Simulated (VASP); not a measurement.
# Li2S (Fm-3m) in VASP: a series of runs

Runs on Li2S. Level: LDA. Tasks: single point, relaxation of cell and atoms.

Everything below comes from runs of VASP 6.6.1. Logs are shortened: lines on timing, memory, paths and dates and some standing lists are left out, and cuts for length are marked.

### Step 1. The cell of the first run

It takes space group Fm-3m (No. 225, cubic). Conventional cell: a = 5.670 Å, b = 5.670 Å, c = 5.670 Å, α = 90.00°, β = 90.00°, γ = 90.00°. Li (site symmetry -43m) has 4 S at 2.46 Å and 6 Li at 2.84 Å within 3.2 Å. Within 3.2 Å of S (site symmetry m-3m) lie 8 Li at 2.46 Å.

### Step 2. Single point, LDA

The input, INCAR:

```
PREC = Accurate
ENCUT = 750
EDIFF = 1E-6
ISMEAR = 0
SIGMA = 0.1
LREAL = F
LASPH = T
NELM = 120
ALGO = Normal
ISIF = 2
LWAVE = F
LCHARG = T
GGA = CA
LELF = T
LVHAR = T
NBANDS = 13
GGA_COMPAT = F
```

The input, KPOINTS:

```
regular mesh
0
Gamma
  6 6 6
```

The input, POSCAR:

```
Li2S
1.0
    0.0000000000      2.8351678400      2.8351678400
    2.8351678400      0.0000000000      2.8351678400
    2.8351678400      2.8351678400      0.0000000000
Li S
2 1
Direct
    0.7500000000      0.7500000000      0.7500000000
    0.2500000000      0.2500000000      0.2500000000
    0.0000000000      0.0000000000      0.0000000000
```

Potentials or basis: VASP PAW LDA potentials, release 64 (Li_sv, S).

Command:

```bash
$ cat potpaw_LDA.64/Li_sv/POTCAR potpaw_LDA.64/S/POTCAR > POTCAR
$ mpirun -np 1 vasp_std > vasp.out
```

OUTCAR:

```text
PREC = Accurate
   ENCUT = 750
   EDIFF = 1E-6
   ISMEAR = 0
   LREAL = F
   LASPH = T
   NELM = 120
   ISIF = 2
   GGA = CA

 ion  position               nearest neighbor table
   1  0.750  0.750  0.750-   3 2.46   3 2.46   3 2.46   3 2.46
   2  0.250  0.250  0.250-   3 2.46   3 2.46   3 2.46   3 2.46
   3  0.000  0.000  0.000-   1 2.46   1 2.46   2 2.46   2 2.46   2 2.46   2 2.46   1 2.46   1 2.46

  LATTYP: Found a face centered cubic cell.
 ALAT       =     5.6703356800

  Lattice vectors:

 A1 = (   0.0000000000,   2.8351678400,   2.8351678400)
 A2 = (   2.8351678400,   0.0000000000,   2.8351678400)
 A3 = (   2.8351678400,   2.8351678400,   0.0000000000)

Analysis of symmetry for initial positions (statically):
=====================================================================
 Subroutine PRICEL returns:
 Original cell was already a primitive cell.

 Routine SETGRP: Setting up the symmetry group for a
 face centered cubic supercell.

 Subroutine GETGRP returns: Found 48 space group operations
 (whereof 48 operations were pure point group operations)
 out of a pool of 48 trial point group operations.

The static configuration has the point symmetry O_h .

Analysis of symmetry for dynamics (positions and initial velocities):
=====================================================================
 Subroutine PRICEL returns:
 Original cell was already a primitive cell.

 Routine SETGRP: Setting up the symmetry group for a
 face centered cubic supercell.

 Subroutine GETGRP returns: Found 48 space group operations
 (whereof 48 operations were pure point group operations)
 out of a pool of 48 trial point group operations.

The dynamic configuration has the point symmetry O_h .

 Subroutine INISYM returns: Found 48 space group operations
 (whereof 48 operations are pure point group operations),
 and found     1 'primitive' translations

----------------------------------------------------------------------------------------

                                     Primitive cell

  volume of cell :      45.5792

  direct lattice vectors                    reciprocal lattice vectors
     0.000000000  2.835167840  2.835167840    -0.176356402  0.176356402  0.176356402
     2.835167840  0.000000000  2.835167840     0.176356402 -0.176356402  0.176356402
     2.835167840  2.835167840  0.000000000     0.176356402  0.176356402 -0.176356402

  length of vectors
     4.009532811  4.009532811  4.009532811     0.305458249  0.305458249  0.305458249

  position of ions in fractional coordinates (direct lattice)
     0.750000000  0.750000000  0.750000000
     0.250000000  0.250000000  0.250000000
     0.000000000  0.000000000  0.000000000

  ion indices of the primitive-cell ions
   primitive index   ion index
                 1           1
                 2           2
                 3           3

----------------------------------------------------------------------------------------

 KPOINTS: regular mesh

Automatic generation of k-mesh.
 Grid dimensions read from file:
 generate k-points for:    6    6    6

 Generating k-lattice:

  Cartesian coordinates                     Fractional coordinates (reciprocal lattice)
    -0.029392734  0.029392734  0.029392734     0.166666667  0.000000000  0.000000000
     0.029392734 -0.029392734  0.029392734     0.000000000  0.166666667  0.000000000
     0.029392734  0.029392734 -0.029392734     0.000000000  0.000000000  0.166666667

  Length of vectors
     0.050909708  0.050909708  0.050909708

  Shift w.r.t. Gamma in fractional coordinates (k-lattice)
     0.000000000  0.000000000  0.000000000

 Subroutine IBZKPT returns following result:
 ===========================================

 Found     16 irreducible k-points:

 Following reciprocal coordinates:
            Coordinates               Weight
  0.000000  0.000000  0.000000      1.000000
  0.166667  0.000000  0.000000      8.000000
  0.333333  0.000000  0.000000      8.000000
  0.500000  0.000000  0.000000      4.000000
  0.166667  0.166667  0.000000      6.000000
  0.333333  0.166667  0.000000     24.000000
[... 8 lines left out ...]
 -0.333333  0.333333  0.166667     24.000000
 -0.333333  0.500000  0.166667     12.000000
   k-points           NKPTS =     16   k-points in BZ     NKDIM =     16   number of bands    NBANDS=     13
   number of dos      NEDOS =    301   number of ions     NIONS =      3
   total plane-waves  NPLWV =  46656
   dimension x,y,z NGX =    36 NGY =   36 NGZ =   36
   dimension x,y,z NGXF=    72 NGYF=   72 NGZF=   72
   ions per type =               2   1
   NGX,Y,Z   is equivalent  to a cutoff of  14.93, 14.93, 14.93 a.u.
   NGXF,Y,Z  is equivalent  to a cutoff of  29.85, 29.85, 29.85 a.u.
 SYSTEM =  unknown system
   PREC   = accura    normal or accurate (medium, high low for compatibility)
   ISTART =      0    job   : 0-new  1-cont  2-samecut
   ICHARG =      2    charge: 1-file 2-atom 10-const
   ISPIN  =      1    spin polarized calculation?
   LNONCOLLINEAR =      F non collinear calculations
   LSORBIT =      F    spin-orbit coupling
   LASPH  =      T    aspherical Exc in radial PAW
   ENCUT  =  750.0 eV  55.12 Ry    7.42 a.u.   8.95  8.95  8.95*2*pi/ulx,y,z
   NELM   =    120;   NELMIN=  2; NELMDL= -5     # of ELM steps
   EDIFF  = 0.1E-05   stopping-criterion for ELM
   LREAL  =      F    real-space projection
   EDIFFG = 0.1E-04   stopping-criterion for IOM
   NSW    =      0    number of steps for IOM
   IBRION =     -1    ionic relax: 0-MD 1-quasi-New 2-CG
   NFREE  =      0    steps in history (QN), initial steepest desc. (CG)
   ISIF   =      2    stress and relaxation
   ISYM   =      2    0-nonsym 1-usesym 2-fastsym
   POTIM  = 0.5000    time-step for ionic-motion
   TEBEG  =    0.0;   TEEND  =   0.0 temperature during run
   PSTRESS=    0.0 pullay stress
   NELECT =      12.0000    total number of electrons
   NUPDOWN=      -1.0000    fix difference up-down
   EMIN   =  10.00;   EMAX   =-10.00  energy-range for DOS
   EFERMI =   0.00;   METHOD = LEGACY
   ISMEAR =     0;   SIGMA  =   0.10  broadening in eV -4-tet -1-fermi 0-gaus
   EFERMI_NEDOS =   21; number of points for ismear=-14 and -15
   IALGO  =     38    algorithm
   IMIX   =      4    mixing-type and parameters
     AMIX     =   0.40;   BMIX     =  1.00
     AMIX_MAG =   1.60;   BMIX_MAG =  1.00
  volume/ion in A,a.u.               =      15.19       102.53
  Fermi-wavevector in a.u.,A,eV,Ry     =   1.049252  1.982799 14.979059  1.100930
  Thomas-Fermi vector in A             =   2.184207
   LORBIT       =      0    0 simple, 1 ext, 2 COOP (PROOUT), +10 PAW based schemes
   GGA     = CA    functional components
   LHFCALC =     F    Hartree Fock is set to
   AEXX    =    0.0000 exact exchange contribution
   IVDW    =     0    specifies the selected vdW correction
   LEPSILON=     F    determine dielectric tensor
   LRPA    =     F    only Hartree local field effects (RPA)
 non-spin polarized calculation
 Gauss-broadening in eV      SIGMA  =   0.10
  energy-cutoff  :      750.00
  volume of cell :       45.58
 maximum number of plane-waves:      2158
   NGX = 17   NGY = 17   NGZ = 17

 number of electron      11.9999997 magnetization

 Free energy of the ion-electron system (eV)
  ---------------------------------------------------
  ext. energy  EPLUGINS =         0.00000000
  ---------------------------------------------------
  free energy    TOTEN  =       -12.99550922 eV

  energy without entropy =      -12.99550922  energy(sigma->0) =      -12.99550922

 E-fermi :   2.0231     XC(G=0):  -8.8775

 val. band max:        1.4743051530   @ k =   0.0000   0.0000   0.0000
 cond. band min:       4.6340360011   @ k =   0.5000   0.5000   0.0000
 fundamental gap:      3.1597308481
 Fermi energy:         2.0230539002

 k-point     1 :       0.0000    0.0000    0.0000
  band No.  band energies     occupation
      1     -41.6988      2.00000
      2     -41.6477      2.00000
      3      -9.5391      2.00000
      4       1.4743      2.00000
      5       1.4743      2.00000
      6       1.4743      2.00000
      7       5.6123      0.00000
      8       7.4964      0.00000
      9       7.4964      0.00000
     10       7.4964      0.00000
     11      12.6355      0.00000
     12      12.6355      0.00000
     13      13.6782      0.00000

 k-point     2 :       0.1667    0.0000    0.0000
  band No.  band energies     occupation
      1     -41.6951      2.00000
      2     -41.6509      2.00000
      3      -9.4385      2.00000
      4       0.4775      2.00000
      5       1.3184      2.00000
      6       1.3184      2.00000
      7       6.2747      0.00000
      8       7.8791      0.00000
      9       7.8791      0.00000
     10       8.1442      0.00000
     11      11.3080      0.00000
     12      11.3080      0.00000
     13      13.9851      0.00000

 k-point     3 :       0.3333    0.0000    0.0000
  band No.  band energies     occupation
      1     -41.6852      2.00000
      2     -41.6597      2.00000
      3      -9.2159      2.00000
      4      -0.9290      2.00000
      5       1.0540      2.00000
      6       1.0540      2.00000
      7       7.0876      0.00000
      8       8.0375      0.00000
      9       8.0375      0.00000
     10       9.2925      0.00000
     11      11.7792      0.00000
     12      11.7792      0.00000
     13      14.7837      0.00000

 k-point     4 :       0.5000    0.0000    0.0000
  band No.  band energies     occupation
      1     -41.6723      2.00000
      2     -41.6722      2.00000
      3      -9.0913      2.00000
      4      -1.5088      2.00000
      5       0.9395      2.00000
      6       0.9395      2.00000
      7       7.4675      0.00000
      8       7.8581      0.00000
      9       7.8581      0.00000
     10       9.7437      0.00000
     11      14.0783      0.00000
     12      14.0783      0.00000
     13      14.5319      0.00000

 k-point     5 :       0.1667    0.1667    0.0000
  band No.  band energies     occupation
      1     -41.6942      2.00000
      2     -41.6516      2.00000
      3      -9.4059      2.00000
      4       0.6752      2.00000
      5       1.0045      2.00000
      6       1.0045      2.00000
      7       6.3396      0.00000
      8       7.7293      0.00000
      9       8.3740      0.00000
     10       8.3740      0.00000
     11      10.1734      0.00000
     12      13.0893      0.00000
     13      14.6438      0.00000
[... 129 lines left out ...]
 k-point    14 :       0.5000    0.3333    0.1667
  band No.  band energies     occupation
      1     -41.6806      2.00000
      2     -41.6636      2.00000
      3      -9.0699      2.00000
      4      -0.7860      2.00000
      5       0.0288      2.00000
      6       0.5200      2.00000
      7       6.6317      0.00000
      8       8.4698      0.00000
      9       9.0650      0.00000
     10      10.6331      0.00000
     11      11.2288      0.00000
     12      13.7354      0.00000
     13      15.4809      0.00000

 k-point    15 :      -0.3333    0.3333    0.1667
  band No.  band energies     occupation
      1     -41.6720      2.00000
      2     -41.6719      2.00000
      3      -8.9866      2.00000
      4      -0.9804      2.00000
      5      -0.1314      2.00000
      6       0.2367      2.00000
      7       6.9703      0.00000
      8       8.2117      0.00000
      9      10.3801      0.00000
     10      10.8809      0.00000
     11      11.0716      0.00000
     12      13.0499      0.00000
     13      14.7461      0.00000

 k-point    16 :      -0.3333    0.5000    0.1667
  band No.  band energies     occupation
      1     -41.6761      2.00000
      2     -41.6677      2.00000
      3      -8.9533      2.00000
      4      -0.5877      2.00000
      5      -0.3051      2.00000
      6      -0.2268      2.00000
      7       5.9708      0.00000
      8       9.3305      0.00000
      9       9.6651      0.00000
     10      11.4744      0.00000
     11      12.7925      0.00000
     12      13.7329      0.00000
     13      14.0079      0.00000

------------------------ aborting loop because EDIFF is reached ----------------------------------------

  FORCE on cell =-STRESS in cart. coord.  units (eV):
  Direction    XX          YY          ZZ          XY          YZ          ZX
  --------------------------------------------------------------------------------------
  -------------------------------------------------------------------------------------
  Total       -0.6722165     -0.6722165     -0.6722165      0.0000000     -0.0000000      0.0000000
  in kB      -23.6294407    -23.6294407    -23.6294407      0.0000000     -0.0000000      0.0000000
  external PRESSURE =     -23.6294407 kB  Pullay stress =       0.0000000 kB

 VOLUME and BASIS-vectors are now :
 -----------------------------------------------------------------------------
  energy-cutoff  :      750.00
  volume of cell :       45.58
      direct lattice vectors                 reciprocal lattice vectors
     0.000000000  2.835167840  2.835167840    -0.176356402  0.176356402  0.176356402
     2.835167840  0.000000000  2.835167840     0.176356402 -0.176356402  0.176356402
     2.835167840  2.835167840  0.000000000     0.176356402  0.176356402 -0.176356402

 POSITION                                       TOTAL-FORCE (eV/Angst)
 -----------------------------------------------------------------------------------
      4.25275      4.25275      4.25275        -0.000000     -0.000000     -0.000000
      1.41758      1.41758      1.41758         0.000000      0.000000      0.000000
      0.00000      0.00000      0.00000         0.000000      0.000000     -0.000000
 -----------------------------------------------------------------------------------
    total drift:                                0.000000      0.000000      0.000000

  FREE ENERGIE OF THE ION-ELECTRON SYSTEM (eV)
  ---------------------------------------------------
  free  energy   TOTEN  =       -12.9955092240 eV

  energy  without entropy=      -12.9955092240  energy(sigma->0) =      -12.99550922
```

It took 25 s on 1 thread of Intel Xeon 8259CL, shared host; peak memory 0.17 GiB.

What came out:

- Free energy: -12.9955 eV
- Pressure: -2.4 GPa
- Band gap on the k mesh: 3.16 eV (least direct gap 4.14 eV)

Levels at points of the mesh, in eV from the valence-band top:
| k point | band 3 | band 4 | band 5 | band 6 | band 7 | band 8 | band 9 | band 10 |
| --- | --- | --- | --- | --- | --- | --- | --- | --- |
| (0.00, 0.00, 0.00) | -11.01 | 0.00 | 0.00 | 0.00 | 4.14 | 6.02 | 6.02 | 6.02 |
| (0.50, 0.00, 0.00) | -10.57 | -2.98 | -0.53 | -0.53 | 5.99 | 6.38 | 6.38 | 8.27 |
| (0.50, 0.50, 0.00) | -10.44 | -2.22 | -1.49 | -1.49 | 3.16 | 7.01 | 10.93 | 10.93 |

A k mesh can miss the band edges.

[end of part 1 of 2]
